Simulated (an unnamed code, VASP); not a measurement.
# Two plane-wave programs on MgZrH4

Contents of INCAR:

```
SYSTEM = MgZrH4
PREC = Accurate
ENCUT = 600
EDIFF = 1E-7
ISMEAR = 0
SIGMA = 0.15
LREAL = .FALSE.
LASPH = .TRUE.
NELM = 120
ALGO = Normal
ISIF = 3
LWAVE = .FALSE.
LCHARG = .FALSE.
GGA = PE
IBRION = 2
NSW = 36
EDIFFG = -0.08
GGA_COMPAT = .FALSE.
NELMIN = 4
```

The input KPOINTS:

```
regular mesh
0
G
  4 4 2
  0 0 0
```

The input POSCAR:

```
MgZrH4
1.0
    3.0858334500      0.0000000000      0.0000000000
   -1.5429167300      2.6724101600      0.0000000000
    0.0000000000      0.0000000000      6.7104487400
Mg Zr H
1 1 4
Direct
    0.0000000000      0.0000000000      0.0000000000
    0.0000000000      0.0000000000      0.5000000000
    0.3333333300      0.6666666700      0.7377485600
    0.3333333300      0.6666666700      0.2622514400
    0.6666666700      0.3333333300      0.7377485600
    0.6666666700      0.3333333300      0.2622514400
```

Input for the unnamed code:

```yaml
crystal:
  lattice:
    - [3.08583345, 0.0, 0.0]
    - [-1.54291673, 2.67241016, 0.0]
    - [0.0, 0.0, 6.71044874]
  atoms:
    - { symbol: Mg, position: [0.0, 0.0, 0.0] }
    - { symbol: Zr, position: [0.0, 0.0, 0.5] }
    - { symbol: H, position: [0.33333333, 0.66666667, 0.73774856] }
    - { symbol: H, position: [0.33333333, 0.66666667, 0.26225144] }
    - { symbol: H, position: [0.66666667, 0.33333333, 0.73774856] }
    - { symbol: H, position: [0.66666667, 0.33333333, 0.26225144] }
basis:
  ecutwfc: 420
kpoints:
  mp_grid: { grid: [4, 4, 2] }
hamiltonian:
  xc: pbe
scf:
  occupations: { method: gaussian, width: 0.15 }
  lower_state_search: "off"
output:
  forces: true
  stress: true
  eigenvalues: true
relax:
  adjacent_minimum: "off"
  f_tol: 0.08
  max_steps: 16
  cell: { stress_tol: 0.8 }
```

Change from the starting cell: species swapped into the HfTiB4 type (P6/mmm, No. 191).

Alike in both runs: task relaxation of cell and atoms; functional PBE; k mesh 4 × 4 × 2; occupations gaussian, width 0.15 eV; no spin polarisation.

|  | VASP | unnamed code |
| --- | --- | --- |
| version | VASP 6.6.1 | unnamed code |
| potentials or method | VASP PAW PBE potentials, release 64 (Mg, Zr_sv, H) | scalar-relativistic, plane waves, PAW |
| plane-wave cutoff (eV) | 600 | 420 |
| valence electrons in the cell | 18 | 26 |

```tsv
	VASP	unnamed code	unnamed code less VASP
gap on the k mesh at the Fermi level, each at its own relaxed structure (eV)	none	none	-
relaxed volume (Å³/atom)	9.85	9.86	+0.014
relaxed length of the cell vector where the two differ most in proportion (Å)	6.585	6.520	-0.0657
```

A gap of «none» marks a metal or a gap that the smearing closes. VASP's potentials hold 18 valence electrons a cell and the unnamed code's 26, so a difference there can come from the potentials and not from the codes.

The k mesh is coarse, so the values compare programs but aren't converged.

Cost of the runs:

|  | unnamed code | VASP |
| --- | --- | --- |
| wall time | 3.1 s | not given |
| run on | 1 thread | 1 core |
| processor | Intel Xeon 6975P-C (Granite Rapids) | Intel Xeon 8481C |
| launch command | `dft run input.yaml --threads 1 --pin off --max-ram 2560MiB --backend cpu --events-out ev --progress --plain --runs-dir out` | `mpirun -np 1 vasp_std > vasp.out` |

Each time is that of a single run on a host shared with other jobs, which can slow it. The unnamed code's time covers its whole relaxation, of 6 steps. The unnamed code was a development build.
